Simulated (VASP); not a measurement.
A run of VASP 6.6.1:

File INCAR:

```
  ALGO = Normal
  EDIFF = 1E-6
  ENCUT = 520
  GGA = PE
  GGA_COMPAT = F
  ISIF = 2
  ISMEAR = -1
  LASPH = T
  LCHARG = F
  LREAL = Auto
  LWAVE = F
  NBANDS = 84
  NELM = 120
  NELMDL = -8
  PREC = Accurate
  SIGMA = 0.02
```

Contents of KPOINTS:

```
k-points
0
Gamma
  1 1 1
```

POSCAR

```
Si21H10F4
1.0
    7.6791800000      0.0000000000      0.0000000000
    0.0000000000      7.6791800000      0.0000000000
    0.0000000000      0.0000000000     21.2543620000
H Si F
10 21 4
Direct
    0.4093926695      0.0000000000      0.0470491657
    0.0906086327      0.0000000000      0.0470491657
    0.9093939718      0.0000000000      0.0470491657
    0.5906099349      0.0000000000      0.0470491657
    0.4093926695      0.5000013022      0.0470491657
    0.0906086327      0.5000013022      0.0470491657
    0.9093939718      0.5000013022      0.0470491657
    0.5906099349      0.5000013022      0.0470491657
    0.2248417149      0.4746991215      0.4026044160
    0.7520855091      0.4729280991      0.4055732183
    0.2500006511      0.0000000000      0.0877702186
    0.7500019533      0.0000000000      0.0877702186
    0.2500006511      0.5000013022      0.0877702186
    0.7500019533      0.5000013022      0.0877702186
    0.2499094955      0.2468622952      0.1499551010
    0.7500149756      0.2466539396      0.1499456911
    0.2499485622      0.7510437312      0.1530368213
    0.7500410200      0.7511218646      0.1530368213
   -0.0001823111      0.2527743848      0.2096887218
    0.4999361911      0.2526571848      0.2097075414
   -0.0000651111      0.7547550650      0.2193149811
    0.5000013022      0.7548331983      0.2192961614
   -0.0000781333      0.0091676455      0.2836406005
    0.5001054800      0.0092067122      0.2836358955
   -0.0000260444      0.4921358791      0.2730780628
    0.5001445467      0.4923181902      0.2733274233
    0.2499746067      0.0829645874      0.3271375542
    0.7500410200      0.0828734318      0.3272551771
    0.2490630510      0.4111636920      0.3341572897
    0.7501582200      0.4115413364      0.3351359123
    0.4591636086      0.6891230574      0.4920213554
    0.6440270966      0.7396492855      0.4674240516
    0.3224823484      0.8234733396      0.4674052319
    0.4123877810      0.5016551246      0.4692119199
    0.4589031641      0.6888495907      0.5654462834
```

Potentials or basis: VASP PAW PBE potentials, release 64 (H, Si, F).

Command:

```sh
$ cat potpaw_PBE.64/H/POTCAR potpaw_PBE.64/Si/POTCAR potpaw_PBE.64/F/POTCAR > POTCAR
$ mpirun -np 1 vasp_gam > vasp.out
```

Hardware: 1 thread of Intel Xeon 8481C, with other jobs on the host.

How long does it take, and how much memory?

Run time: 11 min on 1 thread of Intel Xeon 8481C, on a shared host, peak memory 1 GiB. Counts: scf iterations 30, k points 1.
